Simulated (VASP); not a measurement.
# TaSe2 in VASP: single point with PBEsol

Aim: the single point of TaSe2 with PBEsol.

All numbers are computed with VASP 6.6.1; they aren't measurements. Logs are shortened: lines on timing, memory, paths and dates and some standing lists are left out, and cuts for length are marked.

### 1 The cell of the first run

The cell holds a slab with vacuum, 3 atoms: a = 3.436 Å, b = 3.436 Å, c = 25.180 Å, α = 90.00°, β = 90.00°, γ = 120.00°.

### 2 Single point, PBEsol

Input file INCAR:

```
PREC = Accurate
ENCUT = 400
EDIFF = 1E-6
ISMEAR = 0
SIGMA = 0.04
LREAL = F
LASPH = T
NELM = 120
ALGO = Normal
ISIF = 2
LWAVE = F
LCHARG = F
LDIPOL = T
IDIPOL = 3
DIPOL = 0.5 0.5 0.632
GGA = PS
NBANDS = 18
GGA_COMPAT = F
NELMDL = -8
```

Input file KPOINTS:

```
Automatic mesh
0
Gamma
  12 12 1
```

Input file POSCAR:

```
TaSe2
1.0
    3.4362587075      0.0000000000      0.0000000000
   -1.7181293537      2.9758873346      0.0000000000
    0.0000000000      0.0000000000     25.1800000000
Se Ta
2 1
Direct
    0.3333333333      0.6666666667      0.5665131981
    0.3333333333      0.6666666667      0.6983283011
    0.6666666667      0.3333333333      0.6322859855
```

Potentials or basis: VASP PAW PBE potentials, release 64 (Se, Ta_pv).

Started as:

```console
cat potpaw_PBE.64/Se/POTCAR potpaw_PBE.64/Ta_pv/POTCAR > POTCAR
mpirun -np 1 vasp_std > vasp.out
```

OUTCAR:

```text
PREC = Accurate
   ENCUT = 400
   EDIFF = 1E-6
   ISMEAR = 0
   LREAL = F
   LASPH = T
   NELM = 120
   ISIF = 2
   GGA = PS
   NELMDL = -8

 ion  position               nearest neighbor table
   1  0.333  0.667  0.567-   3 2.58   3 2.58   3 2.58
   2  0.333  0.667  0.698-   3 2.59   3 2.59   3 2.59
   3  0.667  0.333  0.632-   1 2.58   1 2.58   1 2.58   2 2.59   2 2.59   2 2.59

  LATTYP: Found a hexagonal cell.
 ALAT       =     3.4362587075
 C/A-ratio  =     7.3277369789

  Lattice vectors:

 A1 = (   3.4362587075,   0.0000000000,   0.0000000000)
 A2 = (  -1.7181293537,   2.9758873346,   0.0000000000)
 A3 = (   0.0000000000,   0.0000000000,  25.1800000000)

Analysis of symmetry for initial positions (statically):
=====================================================================
 Subroutine PRICEL returns:
 Original cell was already a primitive cell.

 Routine SETGRP: Setting up the symmetry group for a
 hexagonal supercell.

 Subroutine GETGRP returns: Found  6 space group operations
 (whereof  6 operations were pure point group operations)
 out of a pool of 24 trial point group operations.

The static configuration has the point symmetry C_3v.

Analysis of symmetry for dynamics (positions and initial velocities):
=====================================================================
 Subroutine PRICEL returns:
 Original cell was already a primitive cell.

 Routine SETGRP: Setting up the symmetry group for a
 hexagonal supercell.

 Subroutine GETGRP returns: Found  6 space group operations
 (whereof  6 operations were pure point group operations)
 out of a pool of 24 trial point group operations.

The dynamic configuration has the point symmetry C_3v.

 Subroutine INISYM returns: Found  6 space group operations
 (whereof  6 operations are pure point group operations),
 and found     1 'primitive' translations

----------------------------------------------------------------------------------------

                                     Primitive cell

  volume of cell :     257.4886

  direct lattice vectors                    reciprocal lattice vectors
     3.436258707  0.000000000  0.000000000     0.291014177  0.168017113  0.000000000
    -1.718129354  2.975887335  0.000000000     0.000000000  0.336034227  0.000000000
     0.000000000  0.000000000 25.180000000     0.000000000  0.000000000  0.039714059

  length of vectors
     3.436258707  3.436258707 25.180000000     0.336034227  0.336034227  0.039714059

  position of ions in fractional coordinates (direct lattice)
     0.333333333  0.666666667  0.566513198
     0.333333333  0.666666667  0.698328301
     0.666666667  0.333333333  0.632285985

  ion indices of the primitive-cell ions
   primitive index   ion index
                 1           1
                 2           2
                 3           3

----------------------------------------------------------------------------------------

 KPOINTS: Automatic mesh

Automatic generation of k-mesh.
 Grid dimensions read from file:
 generate k-points for:   12   12    1

 Generating k-lattice:

  Cartesian coordinates                     Fractional coordinates (reciprocal lattice)
     0.024251181  0.014001426  0.000000000     0.083333333 -0.000000000  0.000000000
     0.000000000  0.028002852  0.000000000     0.000000000  0.083333333  0.000000000
     0.000000000  0.000000000  0.039714059     0.000000000  0.000000000  1.000000000

  Length of vectors
     0.028002852  0.028002852  0.039714059

  Shift w.r.t. Gamma in fractional coordinates (k-lattice)
     0.000000000  0.000000000  0.000000000

 Subroutine IBZKPT returns following result:
 ===========================================

 Found     19 irreducible k-points:

 Following reciprocal coordinates:
            Coordinates               Weight
  0.000000  0.000000  0.000000      1.000000
  0.083333  0.000000  0.000000      6.000000
  0.166667 -0.000000  0.000000      6.000000
  0.250000  0.000000  0.000000      6.000000
  0.333333  0.000000  0.000000      6.000000
  0.416667 -0.000000  0.000000      6.000000
[... 11 lines left out ...]
  0.333333  0.250000  0.000000     12.000000
  0.333333  0.333333  0.000000      2.000000
   k-points           NKPTS =     19   k-points in BZ     NKDIM =     19   number of bands    NBANDS=     18
   number of dos      NEDOS =    301   number of ions     NIONS =      3
   total plane-waves  NPLWV =  96768
   dimension x,y,z NGX =    24 NGY =   24 NGZ =  168
   dimension x,y,z NGXF=    48 NGYF=   48 NGZF=  336
   ions per type =               2   1
   NGX,Y,Z   is equivalent  to a cutoff of  11.61, 11.61, 11.09 a.u.
   NGXF,Y,Z  is equivalent  to a cutoff of  23.22, 23.22, 22.18 a.u.
 SYSTEM =  unknown system
   PREC   = accura    normal or accurate (medium, high low for compatibility)
   ISTART =      0    job   : 0-new  1-cont  2-samecut
   ICHARG =      2    charge: 1-file 2-atom 10-const
   ISPIN  =      1    spin polarized calculation?
   LNONCOLLINEAR =      F non collinear calculations
   LSORBIT =      F    spin-orbit coupling
   LASPH  =      T    aspherical Exc in radial PAW
   ENCUT  =  400.0 eV  29.40 Ry    5.42 a.u.   5.60  5.60 41.06*2*pi/ulx,y,z
   NELM   =    120;   NELMIN=  2; NELMDL= -8     # of ELM steps
   EDIFF  = 0.1E-05   stopping-criterion for ELM
   LREAL  =      F    real-space projection
   EDIFFG = 0.1E-04   stopping-criterion for IOM
   NSW    =      0    number of steps for IOM
   IBRION =     -1    ionic relax: 0-MD 1-quasi-New 2-CG
   NFREE  =      0    steps in history (QN), initial steepest desc. (CG)
   ISIF   =      2    stress and relaxation
   ISYM   =      2    0-nonsym 1-usesym 2-fastsym
   POTIM  = 0.5000    time-step for ionic-motion
   TEBEG  =    0.0;   TEEND  =   0.0 temperature during run
   PSTRESS=    0.0 pullay stress
   NELECT =      23.0000    total number of electrons
   NUPDOWN=      -1.0000    fix difference up-down
   EMIN   =  10.00;   EMAX   =-10.00  energy-range for DOS
   EFERMI =   0.00;   METHOD = LEGACY
   ISMEAR =     0;   SIGMA  =   0.04  broadening in eV -4-tet -1-fermi 0-gaus
   EFERMI_NEDOS =   21; number of points for ismear=-14 and -15
   IALGO  =     38    algorithm
   IMIX   =      4    mixing-type and parameters
     AMIX     =   0.40;   BMIX     =  1.00
     AMIX_MAG =   1.60;   BMIX_MAG =  1.00
  volume/ion in A,a.u.               =      85.83       579.21
  Fermi-wavevector in a.u.,A,eV,Ry     =   0.731810  1.382920  7.286536  0.535545
  Thomas-Fermi vector in A             =   1.824118
   LORBIT       =      0    0 simple, 1 ext, 2 COOP (PROOUT), +10 PAW based schemes
   GGA     = PS    functional components
   LHFCALC =     F    Hartree Fock is set to
   AEXX    =    0.0000 exact exchange contribution
   IVDW    =     0    specifies the selected vdW correction
   LEPSILON=     F    determine dielectric tensor
   LRPA    =     F    only Hartree local field effects (RPA)
 non-spin polarized calculation
 Gauss-broadening in eV      SIGMA  =   0.04
  energy-cutoff  :      400.00
  volume of cell :      257.49
 maximum number of plane-waves:      4751
 NGX is ok and might be reduce to    24
   NGX = 11   NGY = 11   NGZ = 83

 dipolmoment           0.000000      0.000000     -0.000000 electrons x Angstroem

 number of electron      23.0000001 magnetization

 dipolmoment           0.000000      0.000000      0.000666 electrons x Angstroem

 Free energy of the ion-electron system (eV)
  ---------------------------------------------------
  ext. energy  EPLUGINS =         0.00000000
  ---------------------------------------------------
  free energy    TOTEN  =       -22.67920169 eV

  energy without entropy =      -22.67727158  energy(sigma->0) =      -22.67823663

 E-fermi :  -3.0973     XC(G=0):  -3.0523

 val. band max:       -3.1230898385   @ k =   0.1667   0.1667   0.0000
 cond. band min:      -2.9736133943   @ k =   0.3333   0.1667   0.0000
 fundamental gap:      0.1494764441
 Fermi energy:        -3.0972779885

 k-point     1 :       0.0000    0.0000    0.0000
  band No.  band energies     occupation
      1     -37.5710      2.00000
      2     -37.4971      2.00000
      3     -37.4971      2.00000
      4     -17.1744      2.00000
      5     -15.9005      2.00000
      6      -8.5654      2.00000
[... 10 lines left out ...]
     17       1.1599      0.00000
     18       2.1518      0.00000

 k-point     2 :       0.0833    0.0000    0.0000
  band No.  band energies     occupation
      1     -37.5680      2.00000
      2     -37.5120      2.00000
      3     -37.5005      2.00000
      4     -17.0841      2.00000
      5     -15.8625      2.00000
      6      -8.4465      2.00000
[... 10 lines left out ...]
     17       1.6635      0.00000
     18       2.2829      0.00000

 k-point     3 :       0.1667   -0.0000    0.0000
  band No.  band energies     occupation
      1     -37.5599      2.00000
      2     -37.5524      2.00000
      3     -37.5099      2.00000
      4     -16.8271      2.00000
      5     -15.7545      2.00000
      6      -8.1160      2.00000
[... 10 lines left out ...]
     17       2.3458      0.00000
     18       2.6413      0.00000

 k-point     4 :       0.2500    0.0000    0.0000
  band No.  band energies     occupation
      1     -37.6070      2.00000
      2     -37.5487      2.00000
      3     -37.5226      2.00000
      4     -16.4472      2.00000
      5     -15.5961      2.00000
      6      -7.7065      2.00000
[... 10 lines left out ...]
     17       2.8566      0.00000
     18       3.1913      0.00000

 k-point     5 :       0.3333    0.0000    0.0000
  band No.  band energies     occupation
      1     -37.6609      2.00000
      2     -37.5376      2.00000
      3     -37.5352      2.00000
      4     -16.0225      2.00000
      5     -15.4226      2.00000
      6      -7.9686      2.00000
[... 10 lines left out ...]
     17       3.0199      0.00000
     18       3.7790      0.00000

 k-point     6 :       0.4167   -0.0000    0.0000
  band No.  band energies     occupation
      1     -37.7001      2.00000
      2     -37.5445      2.00000
      3     -37.5294      2.00000
      4     -15.6716      2.00000
      5     -15.2838      2.00000
      6      -8.5122      2.00000
[... 10 lines left out ...]
     17       2.1831      0.00000
     18       4.0141      0.00000

 k-point     7 :       0.5000    0.0000    0.0000
  band No.  band energies     occupation
      1     -37.7143      2.00000
      2     -37.5479      2.00000
      3     -37.5264      2.00000
      4     -15.5319      2.00000
      5     -15.2300      2.00000
      6      -8.7250      2.00000
[... 10 lines left out ...]
     17       1.9883      0.00000
     18       4.2393      0.00000

 k-point     8 :       0.0833    0.0833    0.0000
  band No.  band energies     occupation
      1     -37.5625      2.00000
      2     -37.5389      2.00000
      3     -37.5077      2.00000
      4     -16.9103      2.00000
      5     -15.7894      2.00000
      6      -8.2199      2.00000
[... 10 lines left out ...]
     17       2.2079      0.00000
     18       2.5265      0.00000
[... 124 lines left out ...]
     17       3.7054      0.00000
     18       4.0497      0.00000

 k-point    15 :       0.3333    0.1667    0.0000
  band No.  band energies     occupation
      1     -37.6873      2.00000
      2     -37.5756      2.00000
      3     -37.5264      2.00000
      4     -15.5499      2.00000
      5     -15.2241      2.00000
      6      -8.2155      2.00000
[... 10 lines left out ...]
     17       2.8525      0.00000
     18       4.5984      0.00000

 k-point    16 :       0.4167    0.1667    0.0000
  band No.  band energies     occupation
      1     -37.6967      2.00000
      2     -37.5815      2.00000
      3     -37.5238      2.00000
      4     -15.4280      2.00000
      5     -15.1749      2.00000
      6      -8.3616      2.00000
[... 10 lines left out ...]
     17       2.3391      0.00000
     18       5.0308      0.00000

 k-point    17 :       0.2500    0.2500    0.0000
  band No.  band energies     occupation
      1     -37.6745      2.00000
      2     -37.5886      2.00000
      3     -37.5264      2.00000
      4     -15.5559      2.00000
      5     -15.2222      2.00000
      6      -7.9632      2.00000
[... 10 lines left out ...]
     17       3.4422      0.00000
     18       4.4904      0.00000

 k-point    18 :       0.3333    0.2500    0.0000
  band No.  band energies     occupation
      1     -37.6774      2.00000
      2     -37.6101      2.00000
      3     -37.5223      2.00000
      4     -15.3677      2.00000
      5     -15.1420      2.00000
      6      -7.9757      2.00000
[... 10 lines left out ...]
     17       2.9771      0.00000
     18       4.2512      0.00000

 k-point    19 :       0.3333    0.3333    0.0000
  band No.  band energies     occupation
      1     -37.6621      2.00000
      2     -37.6345      2.00000
      3     -37.5208      2.00000
      4     -15.2999      2.00000
      5     -15.1104      2.00000
      6      -7.7380      2.00000
[... 10 lines left out ...]
     17       3.2317      0.00000
     18       3.6081      0.00000

------------------------ aborting loop because EDIFF is reached ----------------------------------------

 vacuum level on the upper side and lower side of the slab       (xc-potential included)        -0.002        -0.013

  FORCE on cell =-STRESS in cart. coord.  units (eV):
  Direction    XX          YY          ZZ          XY          YZ          ZX
  --------------------------------------------------------------------------------------
  -------------------------------------------------------------------------------------
  Total       -0.2657493     -0.2657493      0.2812777     -0.0000000      0.0000000     -0.0000000
  in kB       -1.6535775     -1.6535775      1.7502006     -0.0000000      0.0000000     -0.0000000
  external PRESSURE =      -0.5189848 kB  Pullay stress =       0.0000000 kB

 VOLUME and BASIS-vectors are now :
 -----------------------------------------------------------------------------
  energy-cutoff  :      400.00
  volume of cell :      257.49
      direct lattice vectors                 reciprocal lattice vectors
     3.436258707  0.000000000  0.000000000     0.291014177  0.168017113  0.000000000
    -1.718129354  2.975887335  0.000000000     0.000000000  0.336034227  0.000000000
     0.000000000  0.000000000 25.180000000     0.000000000  0.000000000  0.039714059

 POSITION                                       TOTAL-FORCE (eV/Angst)
 -----------------------------------------------------------------------------------
     -0.00000      1.98392     14.26480        -0.000000      0.000000     -0.127771
     -0.00000      1.98392     17.58391        -0.000000     -0.000000      0.057405
      1.71813      0.99196     15.92096         0.000000      0.000000      0.070366
 -----------------------------------------------------------------------------------
    total drift:                               -0.000000      0.000000      0.000180

  FREE ENERGIE OF THE ION-ELECTRON SYSTEM (eV)
  ---------------------------------------------------
  free  energy   TOTEN  =       -22.6792016893 eV

  energy  without entropy=      -22.6772715754  energy(sigma->0) =      -22.67823663

 vacuum level on the upper side and lower side of the slab         2.395         2.384
```

Run time: 93 s. Hardware: 1 thread of Intel Xeon (Emerald Rapids), shared host; peak memory 0.32 GiB.

What came out:

```
Free energy            : -22.6792 eV
Largest force          : 0.128 eV/Å
Band gap on the k mesh : zero (an odd number of electrons rules out a gap without spin polarisation)
```

Forces on the atoms (eV/Å):
```
Se   0.000  0.000 -0.128
Se   0.000  0.000  0.057
Ta   0.000  0.000  0.070
```

Caveat: the PAW data sets were made with another functional, which shifts forces and pressure a little; spin-orbit coupling is left out, which moves the levels of the heavy elements; an odd number of electrons without spin polarisation forces a metal; a magnetic or distorted state may lie lower.

The gap in the log of VASP goes by the Fermi energy; the results here count the filled bands.